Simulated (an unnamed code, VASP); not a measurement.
# GdN in VASP and in the unnamed code

The input INCAR:

```
  PREC = Accurate
  ENCUT = 520
  EDIFF = 1E-7
  ISMEAR = 0
  SIGMA = 0.05
  LREAL = False
  LASPH = True
  NELM = 150
  ALGO = Normal
  ISIF = 2
  LWAVE = False
  LCHARG = False
  ISPIN = 2
  MAGMOM = 7 -7 0 0
  LORBIT = 11
  LMAXMIX = 6
  GGA = PE
  NBANDS = 35
```

Contents of KPOINTS:

```
regular mesh
0
Gamma
  8 8 6
```

POSCAR

```
GdN
1.0
    0.0000000000      2.4922853439     -2.4922853439
    0.0000000000      2.4922853439      2.4922853439
    4.9845706878      0.0000000000      0.0000000000
Gd N
2 2
Direct
    0.0000000000      0.0000000000      0.0000000000
    0.5000000000      0.5000000000      0.5000000000
    0.0000000000      1.0000000000      0.5000000000
    0.5000000000      1.5000000000      1.0000000000
```

Input for the unnamed code:

```yaml
crystal:
  lattice:
    - [0.0, 2.4922853439, -2.4922853439]
    - [0.0, 2.4922853439, 2.4922853439]
    - [4.9845706878, 0.0, 0.0]
  atoms:
    - { symbol: Gd, position: [0.0, 0.0, 0.0], spin: 7.0 }
    - { symbol: "N", position: [0.0, 1.0, 0.5] }
    - { symbol: Gd, position: [0.5, 0.5, 0.5], spin: -7.0 }
    - { symbol: "N", position: [0.5, 1.5, 1.0] }
basis:
  ecutwfc: 420
  ecutrho_ratio: 4
kpoints:
  mp_grid: { grid: [8, 8, 6] }
hamiltonian:
  xc: pbe
scf:
  occupations: { method: gaussian, width: 0.05 }
  lower_state_search: "off"
output:
  forces: true
  stress: true
  eigenvalues: true
  populations: true
magnetization:
  spin_polarized: true
```

Alike in both runs: task single point; functional PBE; k mesh 8 × 8 × 6; occupations gaussian, width 0.05 eV; collinear spin.

|  | VASP | unnamed code |
| --- | --- | --- |
| version | VASP 6.6.1 | unnamed code |
| potentials or method | VASP PAW PBE potentials, release 64 (Gd, N) | scalar-relativistic, plane waves, PAW |
| plane-wave cutoff (eV) | 520 | 420 |
| valence electrons in the cell | 46 | 46 |

The unnamed code gave:

```
gap on the k mesh at the Fermi level (eV)                     : none
pressure (GPa)                                                : 0.1
net moment per atom (μB)                                      : 0.00
size of the moment on the site where the two differ most (μB) : 6.83
```

Estimate VASP's values.

gap on the k mesh at the Fermi level (eV): none; pressure (GPa): 0.2; net moment per atom (μB): 0.00; size of the moment on the site where the two differ most (μB): 6.76.

Site moments also hang on the region over which each program counts them. A gap of «none» marks a metal or a gap that the smearing closes. The functional is the same, so the differences come from potentials, cutoffs and numerics.

Neither program's run includes spin-orbit coupling.

Time and hardware:

- unnamed code: 5.8 s of wall time on 2 threads of an Intel Xeon Platinum 8488C (Sapphire Rapids), started by `dft run input.yaml --threads 2 --pin off --max-ram 5120MiB --backend cpu --events-out ev --progress --plain --runs-dir out`.

Each run was timed once on a host shared with other jobs, which can slow it. A run may also have computed things that aren't shown. The unnamed code was a development build. These times show the scale of the cost.
